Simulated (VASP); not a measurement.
**Al2GaN3: single point with PBE**

The system is Al2GaN3.

```
Al Ga N
1.0
     3.14762    0.00000    0.00000
    -1.57381    2.72592    0.00000
     0.00000    0.00000    7.71144
Al Ga N
2 1 3
Cartesian
  0.0000 0.0000 7.6925
  0.0000 1.8173 5.1633
  1.5738 0.9086 2.5673
  1.5738 0.9086 0.5896
  0.0000 1.8173 3.2661
  0.0000 0.0000 5.7833
```

| Property | Result |
| --- | --- |
| Program | VASP 6.6.1 |
| Task | single point |
| Functional | PBE |
| Potentials or basis | VASP PAW PBE potentials, release 64 (Al, Ga_d, N) |
| Cutoff | 520 eV |
| k mesh | 12 × 12 × 4 |
| Occupations | gaussian, width 0.02 eV |
| Spin | no spin polarisation |
| Dipole correction | no |
| Further INCAR settings | ALGO = Normal; EDIFF = 1e-07; NBANDS = 26 |

* Pressure: -0.2 GPa
* Largest force: 0.020 eV/Å
* Band gap on the k mesh: 2.82 eV, direct

Forces in eV/Å, atoms in the order of the input:
```
Al   0.000  0.000  0.000
Al   0.000  0.000  0.000
Ga   0.000  0.000  0.008
N    0.000  0.000 -0.020
N    0.000  0.000  0.012
N    0.000  0.000  0.000
```

Levels at points of the mesh, in eV from the valence-band top:
```
           k point  band 14  band 15  band 16  band 17  band 18  band 19  band 20  band 21
(0.00, 0.00, 0.00)    -0.75    -0.24     0.00     0.00     2.82     5.48     6.08     9.02
(0.50, 0.00, 0.00)    -2.11    -1.91    -1.36    -1.18     3.09     6.25     6.58     7.00
(0.00, 0.00, 0.50)    -0.68    -0.68    -0.03    -0.03     4.03     4.63     6.16     8.92
(0.50, 0.00, 0.50)    -2.04    -1.92    -0.89    -0.85     4.19     4.59     5.73     8.15
```

Wall time 3.7 min on 1 thread of AMD EPYC 7R13 (shared host), peak memory 0.22 GiB.

A k mesh can miss the band edges. Expect the measured gap to be larger: semilocal functionals such as PBE lack the derivative discontinuity.
